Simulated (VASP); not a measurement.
# NbTe (P1) in VASP: a series of runs

NbTe is run at these levels: PBE; tasks: single point.

Program: VASP 6.6.1. These are calculated values, not measurements. Logs are shortened: lines on timing, memory, paths and dates and some standing lists are left out, and cuts for length are marked.

### 1 The cell of the first run

The typed cell holds 2 atoms: a = 3.703 Å, b = 3.703 Å, c = 3.694 Å, α = 90.00°, β = 90.00°, γ = 120.00°.

### 2 Single point, PBE

File INCAR:

```
  PREC = Accurate
  ENCUT = 520
  EDIFF = 1E-7
  ISMEAR = -1
  SIGMA = 0.05
  LREAL = False
  LASPH = True
  NELM = 80
  ALGO = Normal
  ISIF = 2
  LWAVE = False
  LCHARG = True
  GGA = PE
  LELF = True
  LVHAR = True
  NBANDS = 16
```

File KPOINTS:

```
Automatic mesh
0
Gamma
  6 6 5
```

File POSCAR:

```
NbTe
1.0
    3.7029700000      0.0000000000      0.0000000000
   -1.8514900000      3.2068700000      0.0000000000
    0.0000000000      0.0000000000      3.6942100000
Nb Te
1 1
Direct
    0.0207000000      0.0233400000      0.5054400000
    0.7010636628      0.3329773222      0.9915500000
```

Potentials or basis: VASP PAW PBE potentials, release 64 (Nb_sv, Te).

On the command line:

```
$ cat potpaw_PBE.64/Nb_sv/POTCAR potpaw_PBE.64/Te/POTCAR > POTCAR
$ mpirun -np 1 vasp_std > vasp.out
```

OUTCAR:

```text
PREC = Accurate
   ENCUT = 520
   EDIFF = 1E-7
   ISMEAR = -1
   LREAL = False
   LASPH = True
   NELM = 80
   ISIF = 2
   GGA = PE

 ion  position               nearest neighbor table
   1  0.021  0.023  0.505-   2 2.70   2 2.77   2 2.83   2 2.85   2 2.89   2 2.92
   2  0.701  0.333  0.992-   1 2.70   1 2.77   1 2.83   1 2.85   1 2.89   1 2.92

  LATTYP: Found a hexagonal cell.
 ALAT       =     3.7029700000
 C/A-ratio  =     0.9976343314

  Lattice vectors:

 A1 = (   3.7029700000,   0.0000000000,   0.0000000000)
 A2 = (  -1.8514900000,   3.2068700000,   0.0000000000)
 A3 = (   0.0000000000,   0.0000000000,   3.6942100000)

Analysis of symmetry for initial positions (statically):
=====================================================================
 Subroutine PRICEL returns:
 Original cell was already a primitive cell.

 Routine SETGRP: Setting up the symmetry group for a
 hexagonal supercell.

 Subroutine GETGRP returns: Found  1 space group operations
 (whereof  1 operations were pure point group operations)
 out of a pool of 24 trial point group operations.

The static configuration has the point symmetry C_1 .

Analysis of symmetry for dynamics (positions and initial velocities):
=====================================================================
 Subroutine PRICEL returns:
 Original cell was already a primitive cell.

 Routine SETGRP: Setting up the symmetry group for a
 hexagonal supercell.

 Subroutine GETGRP returns: Found  1 space group operations
 (whereof  1 operations were pure point group operations)
 out of a pool of 24 trial point group operations.

The dynamic configuration has the point symmetry C_1 .

 Subroutine INISYM returns: Found  1 space group operations
 (whereof  1 operations are pure point group operations),
 and found     1 'primitive' translations

----------------------------------------------------------------------------------------

                                     Primitive cell

  volume of cell :      43.8685

  direct lattice vectors                    reciprocal lattice vectors
     3.702970000  0.000000000  0.000000000     0.270053498  0.155915690  0.000000000
    -1.851490000  3.206870000  0.000000000     0.000000000  0.311830539  0.000000000
     0.000000000  0.000000000  3.694210000     0.000000000  0.000000000  0.270693870

  length of vectors
     3.702970000  3.702975887  3.694210000     0.311831035  0.311830539  0.270693870

  position of ions in fractional coordinates (direct lattice)
     0.020700000  0.023340000  0.505440000
     0.701063663  0.332977322  0.991550000

  ion indices of the primitive-cell ions
   primitive index   ion index
                 1           1
                 2           2

----------------------------------------------------------------------------------------

 KPOINTS: Automatic mesh

Automatic generation of k-mesh.
 Grid dimensions read from file:
 generate k-points for:    6    6    5

 Generating k-lattice:

  Cartesian coordinates                     Fractional coordinates (reciprocal lattice)
     0.045008916  0.025985948  0.000000000     0.166666667  0.000000000  0.000000000
     0.000000000  0.051971756  0.000000000     0.000000000  0.166666667  0.000000000
     0.000000000  0.000000000  0.054138774     0.000000000  0.000000000  0.200000000

  Length of vectors
     0.051971839  0.051971756  0.054138774

  Shift w.r.t. Gamma in fractional coordinates (k-lattice)
     0.000000000  0.000000000  0.000000000

 Subroutine IBZKPT returns following result:
 ===========================================

 Found     92 irreducible k-points:

 Following reciprocal coordinates:
            Coordinates               Weight
  0.000000  0.000000  0.000000      1.000000
  0.166667  0.000000  0.000000      2.000000
  0.000000  0.166667  0.000000      2.000000
 -0.166667  0.166667  0.000000      2.000000
  0.333333 -0.000000  0.000000      2.000000
  0.000000  0.333333  0.000000      2.000000
[... 16 lines left out ...]
  0.000000  0.166667  0.200000      2.000000
 -0.166667  0.166667  0.200000      2.000000
 [... further k-points ...]
   k-points           NKPTS =     92   k-points in BZ     NKDIM =     92   number of bands    NBANDS=     16
   number of dos      NEDOS =    301   number of ions     NIONS =      2
   total plane-waves  NPLWV =  21952
   dimension x,y,z NGX =    28 NGY =   28 NGZ =   28
   dimension x,y,z NGXF=    56 NGYF=   56 NGZF=   56
   ions per type =               1   1
   NGX,Y,Z   is equivalent  to a cutoff of  12.57, 12.57, 12.60 a.u.
   NGXF,Y,Z  is equivalent  to a cutoff of  25.14, 25.14, 25.20 a.u.
 SYSTEM =  unknown system
   PREC   = accura    normal or accurate (medium, high low for compatibility)
   ISTART =      0    job   : 0-new  1-cont  2-samecut
   ICHARG =      2    charge: 1-file 2-atom 10-const
   ISPIN  =      1    spin polarized calculation?
   LNONCOLLINEAR =      F non collinear calculations
   LSORBIT =      F    spin-orbit coupling
   LASPH  =      T    aspherical Exc in radial PAW
   ENCUT  =  520.0 eV  38.22 Ry    6.18 a.u.   6.89  6.89  6.87*2*pi/ulx,y,z
   NELM   =     80;   NELMIN=  2; NELMDL= -5     # of ELM steps
   EDIFF  = 0.1E-06   stopping-criterion for ELM
   LREAL  =      F    real-space projection
   EDIFFG = 0.1E-05   stopping-criterion for IOM
   NSW    =      0    number of steps for IOM
   IBRION =     -1    ionic relax: 0-MD 1-quasi-New 2-CG
   NFREE  =      0    steps in history (QN), initial steepest desc. (CG)
   ISIF   =      2    stress and relaxation
   ISYM   =      2    0-nonsym 1-usesym 2-fastsym
   POTIM  = 0.5000    time-step for ionic-motion
   TEBEG  =    0.0;   TEEND  =   0.0 temperature during run
   PSTRESS=    0.0 pullay stress
   NELECT =      19.0000    total number of electrons
   NUPDOWN=      -1.0000    fix difference up-down
   EMIN   =  10.00;   EMAX   =-10.00  energy-range for DOS
   EFERMI =   0.00;   METHOD = LEGACY
   ISMEAR =    -1;   SIGMA  =   0.05  broadening in eV -4-tet -1-fermi 0-gaus
   EFERMI_NEDOS =   21; number of points for ismear=-14 and -15
   IALGO  =     38    algorithm
   IMIX   =      4    mixing-type and parameters
     AMIX     =   0.40;   BMIX     =  1.00
     AMIX_MAG =   1.60;   BMIX_MAG =  1.00
  volume/ion in A,a.u.               =      21.93       148.02
  Fermi-wavevector in a.u.,A,eV,Ry     =   1.238630  2.340672 20.874122  1.534205
  Thomas-Fermi vector in A             =   2.373147
   LORBIT       =      0    0 simple, 1 ext, 2 COOP (PROOUT), +10 PAW based schemes
   GGA     = PE    functional components
[... 5 lines left out ...]
 non-spin polarized calculation
  energy-cutoff  :      520.00
  volume of cell :       43.87
 maximum number of plane-waves:      1194
   NGX = 13   NGY = 13   NGZ = 13

 number of electron      18.9999999 magnetization

 Free energy of the ion-electron system (eV)
  ---------------------------------------------------
  ext. energy  EPLUGINS =         0.00000000
  ---------------------------------------------------
  free energy    TOTEN  =       -13.54533552 eV

  energy without entropy =      -13.53239533  energy(sigma->0) =      -13.53886543

 E-fermi :  11.1158     XC(G=0): -11.2723

 val. band max:       11.1030796402   @ k =   0.3333  -0.0000   0.2000
 cond. band min:      11.1295653590   @ k =  -0.3333   0.3333   0.2000
 fundamental gap:      0.0264857188
 Fermi energy:        11.1158432636

 k-point     1 :       0.0000    0.0000    0.0000
  band No.  band energies     occupation
      1     -44.5390      2.00000
      2     -20.7376      2.00000
      3     -20.5746      2.00000
      4     -20.5171      2.00000
      5      -3.2166      2.00000
      6       7.7976      2.00000
[... 8 lines left out ...]
     15      16.8970      0.00000
     16      17.7051      0.00000

 k-point     2 :       0.1667    0.0000    0.0000
  band No.  band energies     occupation
      1     -44.5368      2.00000
      2     -20.7322      2.00000
      3     -20.5942      2.00000
      4     -20.5388      2.00000
      5      -2.8915      2.00000
      6       6.6415      2.00000
[... 8 lines left out ...]
     15      16.9243      0.00000
     16      18.8855      0.00000

 k-point     3 :       0.0000    0.1667    0.0000
  band No.  band energies     occupation
      1     -44.5368      2.00000
      2     -20.7323      2.00000
      3     -20.5899      2.00000
      4     -20.5427      2.00000
      5      -2.8947      2.00000
      6       6.6431      2.00000
[... 8 lines left out ...]
     15      16.8507      0.00000
     16      18.9586      0.00000

 k-point     4 :      -0.1667    0.1667    0.0000
  band No.  band energies     occupation
      1     -44.5368      2.00000
      2     -20.7316      2.00000
      3     -20.6091      2.00000
      4     -20.5254      2.00000
      5      -2.8789      2.00000
      6       6.6427      2.00000
[... 8 lines left out ...]
     15      17.2322      0.00000
     16      19.1168      0.00000

 k-point     5 :       0.3333   -0.0000    0.0000
  band No.  band energies     occupation
      1     -44.5325      2.00000
      2     -20.7212      2.00000
      3     -20.6473      2.00000
      4     -20.5673      2.00000
      5      -2.0994      2.00000
      6       4.8086      2.00000
[... 8 lines left out ...]
     15      17.8208      0.00000
     16      19.7283      0.00000

 k-point     6 :       0.0000    0.3333    0.0000
  band No.  band energies     occupation
      1     -44.5325      2.00000
      2     -20.7217      2.00000
      3     -20.6379      2.00000
      4     -20.5757      2.00000
      5      -2.1123      2.00000
      6       4.8278      2.00000
[... 8 lines left out ...]
     15      17.8440      0.00000
     16      19.7535      0.00000

 k-point     7 :      -0.3333    0.3333    0.0000
  band No.  band energies     occupation
      1     -44.5323      2.00000
      2     -20.7196      2.00000
      3     -20.6773      2.00000
      4     -20.5417      2.00000
      5      -2.0472      2.00000
      6       4.7242      2.00000
[... 8 lines left out ...]
     15      17.8218      0.00000
     16      19.6212      0.00000

 k-point     8 :       0.5000    0.0000    0.0000
  band No.  band energies     occupation
      1     -44.5303      2.00000
      2     -20.7158      2.00000
      3     -20.6772      2.00000
      4     -20.5777      2.00000
      5      -1.5765      2.00000
      6       3.8787      2.00000
[... 8 lines left out ...]
     15      16.6917      0.00000
     16      19.8571      0.00000

 k-point     9 :       0.0000    0.5000    0.0000
  band No.  band energies     occupation
      1     -44.5303      2.00000
      2     -20.7164      2.00000
      3     -20.6671      2.00000
      4     -20.5865      2.00000
      5      -1.5985      2.00000
      6       3.9107      2.00000
[... 8 lines left out ...]
     15      16.7010      0.00000
     16      19.9211      0.00000
[... 172 lines left out ...]
 k-point    19 :       0.5000   -0.1667    0.0000
  band No.  band energies     occupation
      1     -44.5302      2.00000
      2     -20.7152      2.00000
      3     -20.6743      2.00000
      4     -20.5823      2.00000
      5      -1.5841      2.00000
      6       4.3046      2.00000
[... 8 lines left out ...]
     15      18.0598      0.00000
     16      19.5535      0.00000

 k-point    20 :       0.3333    0.3333    0.0000
  band No.  band energies     occupation
      1     -44.5291      2.00000
      2     -20.7125      2.00000
      3     -20.6716      2.00000
      4     -20.6058      2.00000
      5      -1.3069      2.00000
      6       4.5294      2.00000
[... 8 lines left out ...]
     15      18.6488      0.00000
     16      19.2085      0.00000

 k-point    21 :       0.0000    0.0000    0.2000
  band No.  band energies     occupation
      1     -44.5372      2.00000
      2     -20.7773      2.00000
      3     -20.5703      2.00000
      4     -20.5144      2.00000
      5      -2.8350      2.00000
      6       5.9478      2.00000
[... 8 lines left out ...]
     15      18.2390      0.00000
     16      18.3292      0.00000

 k-point    22 :       0.1667    0.0000    0.2000
  band No.  band energies     occupation
      1     -44.5351      2.00000
      2     -20.7706      2.00000
      3     -20.5894      2.00000
      4     -20.5353      2.00000
      5      -2.5522      2.00000
      6       6.0862      2.00000
[... 8 lines left out ...]
     15      17.0169      0.00000
     16      19.0327      0.00000

 k-point    23 :       0.0000    0.1667    0.2000
  band No.  band energies     occupation
      1     -44.5351      2.00000
      2     -20.7708      2.00000
      3     -20.5851      2.00000
      4     -20.5391      2.00000
      5      -2.5526      2.00000
      6       6.0678      2.00000
[... 8 lines left out ...]
     15      16.9936      0.00000
     16      19.0779      0.00000

 k-point    24 :      -0.1667    0.1667    0.2000
  band No.  band energies     occupation
      1     -44.5350      2.00000
      2     -20.7702      2.00000
      3     -20.6037      2.00000
      4     -20.5222      2.00000
      5      -2.5469      2.00000
      6       6.0500      2.00000
[... 8 lines left out ...]
     15      17.2532      0.00000
     16      18.9271      0.00000

 [... further k-points ...]
[... 5 lines left out ...]
  --------------------------------------------------------------------------------------
  -------------------------------------------------------------------------------------
  Total        0.4151449     -0.5726721      0.2514715     -0.6241115      0.1512027     -0.2095625
  in kB       15.1620240    -20.9152710      9.1843017    -22.7939523      5.5222605     -7.6536922
  external PRESSURE =       1.1436849 kB  Pullay stress =       0.0000000 kB

 VOLUME and BASIS-vectors are now :
 -----------------------------------------------------------------------------
  energy-cutoff  :      520.00
  volume of cell :       43.87
      direct lattice vectors                 reciprocal lattice vectors
     3.702970000  0.000000000  0.000000000     0.270053498  0.155915690  0.000000000
    -1.851490000  3.206870000  0.000000000     0.000000000  0.311830539  0.000000000
     0.000000000  0.000000000  3.694210000     0.000000000  0.000000000  0.270693870

 POSITION                                       TOTAL-FORCE (eV/Angst)
 -----------------------------------------------------------------------------------
      0.03344      0.07485      1.86720         0.989203     -0.741156     -0.525226
      1.97951      1.06781      3.66299        -0.989203      0.741156      0.525226
 -----------------------------------------------------------------------------------
    total drift:                               -0.000110      0.000143     -0.000031

  FREE ENERGIE OF THE ION-ELECTRON SYSTEM (eV)
  ---------------------------------------------------
  free  energy   TOTEN  =       -13.5453355177 eV

  energy  without entropy=      -13.5323953339  energy(sigma->0) =      -13.53886543
```

It took 2.1 min on 1 thread of AMD EPYC 7R13, shared host; peak memory 0.18 GiB.

Results:

```yaml
Free_energy: -13.5453 eV
Pressure: 0.1 GPa
Largest_force: 1.343 eV/Å
```

Forces in eV/Å, atoms in the order of the input:
```
Nb   0.989 -0.741 -0.525
Te  -0.989  0.741  0.525
```

Stress tensor (GPa, compression positive):
```
 1.52 -2.28 -0.77
-2.28 -2.09  0.55
-0.77  0.55  0.92
```

Caveat: spin-orbit coupling is left out, which moves the levels of the heavy elements; forces of over 1 eV/Å act on the atoms, so gaps and moduli don't describe the material at rest.

### 3 Single point, PBE

File INCAR:

```
SYSTEM = NbTe
PREC     = Accurate       ! precision mode
ENCUT    = 520            ! plane-wave cutoff, eV
EDIFF    = 1E-7           ! SCF threshold, eV
ISMEAR   = -1             ! smearing method
SIGMA    = 0.05           ! smearing width, eV
LREAL    = .False.        ! projectors in reciprocal space
LASPH    = .True.         ! aspherical terms in the spheres
NELM     = 100            ! most SCF steps
ALGO     = Normal         ! electronic algorithm
ISIF     = 2              ! what is computed and relaxed
LWAVE    = .False.        ! write WAVECAR
LCHARG   = .False.        ! write CHGCAR
GGA      = PE             ! functional
NBANDS   = 16             ! bands
```

File KPOINTS:

```
regular mesh
0
Gamma
  6 6 5
  0 0 0
```

POSCAR: that of step 2 with these lines changed.

```diff
@@ -9,2 +9,2 @@
     0.0207000000      0.0233400000      0.5054400000
-    0.7010636628      0.3329773222      0.9915500000
+    0.7029346510      0.3367192886      0.9915500000
```

Potentials or basis: VASP PAW PBE potentials, release 64 (Nb_sv, Te).

On the command line:

```
$ cat potpaw_PBE.64/Nb_sv/POTCAR potpaw_PBE.64/Te/POTCAR > POTCAR
$ mpirun -np 1 vasp_std > vasp.out
```

It took 2.2 min on 1 thread of AMD EPYC 7R13, shared host; peak memory 0.18 GiB.

Results (log left out):

* Free energy: -13.5536 eV
* Pressure: 0.0 GPa
* Largest force: 1.276 eV/Å

Forces on the atoms (eV/Å):
```
Nb   0.974 -0.637 -0.523
Te  -0.974  0.637  0.523
```

Stress tensor (GPa, compression positive):
```
 1.19 -2.27 -0.75
-2.27 -1.86  0.48
-0.75  0.48  0.78
```

Levels at points of the mesh, in eV from the Fermi level:
| k point | band 6 | band 7 | band 8 | band 9 | band 10 | band 11 | band 12 | band 13 | band 14 | band 15 |
| --- | --- | --- | --- | --- | --- | --- | --- | --- | --- | --- |
| (0.00, 0.00, 0.00) | -3.31 | -3.26 | -3.03 | -2.38 | -0.04 | 0.16 | 1.92 | 2.70 | 2.89 | 5.79 |
| (0.50, 0.00, 0.00) | -7.23 | -3.84 | -3.13 | -2.30 | -0.30 | 1.16 | 1.47 | 2.74 | 3.78 | 5.58 |
| (0.00, 0.50, 0.00) | -7.22 | -3.81 | -3.11 | -2.34 | -0.32 | 1.16 | 1.48 | 2.68 | 3.78 | 5.59 |
| (0.50, 0.50, 0.00) | -7.37 | -4.12 | -2.69 | -2.62 | -0.16 | 1.10 | 1.33 | 3.29 | 3.83 | 5.68 |

Caveat: spin-orbit coupling is left out, which moves the levels of the heavy elements; forces of over 1 eV/Å act on the atoms, so gaps and moduli don't describe the material at rest.
